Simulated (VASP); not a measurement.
A run of VASP 6.6.1 is set up as follows.

INCAR

```
PREC = Accurate
ENCUT = 700
EDIFF = 1E-6
ISMEAR = -1
SIGMA = 0.03
LREAL = False
LASPH = True
NELM = 120
ALGO = Normal
ISIF = 2
LWAVE = False
LCHARG = True
LELF = True
LVHAR = True
NBANDS = 21
GGA_COMPAT = False
```

KPOINTS

```
regular mesh
0
Gamma
  12 12 7
```

POSCAR

```
Cr
1.0
    2.6203381898      0.0000000000      0.0000000000
   -1.3101690949      2.2692794389      0.0000000000
    0.0000000000      0.0000000000      4.2578081861
Cr
2
Direct
    0.3333333333      0.6666666667      0.2500000000
    0.6666666667      0.3333333333      0.7500000000
```

Potentials or basis: VASP PAW LDA potentials, release 64 (Cr_sv).

The run is started by

```console
$ cat potpaw_LDA.64/Cr_sv/POTCAR > POTCAR
$ mpirun -np 1 vasp_std > vasp.out
```

Problem. Predict the band gap on the k mesh.

Solution. Zero (bands 14 and 15 overlap by 1.07 eV).

Problem. Estimate the pressure.

Solution. -27.3 GPa.

Stress tensor (GPa, compression positive):
```
-30.51   0.00   0.00
  0.00 -30.51   0.00
  0.00   0.00 -20.78
```

Caveat: the stress differs along the axes, from -31 to -21 GPa; the run has no spin polarisation. Spin polarisation is off, so any magnetic state and its effect on volume and gap are missing.

The LDA single point behind this (2 atoms in its input) took 55 s (wall time) on one MPI rank of Intel Xeon 6975P-C (Granite Rapids). The host was shared, so the time is rough.
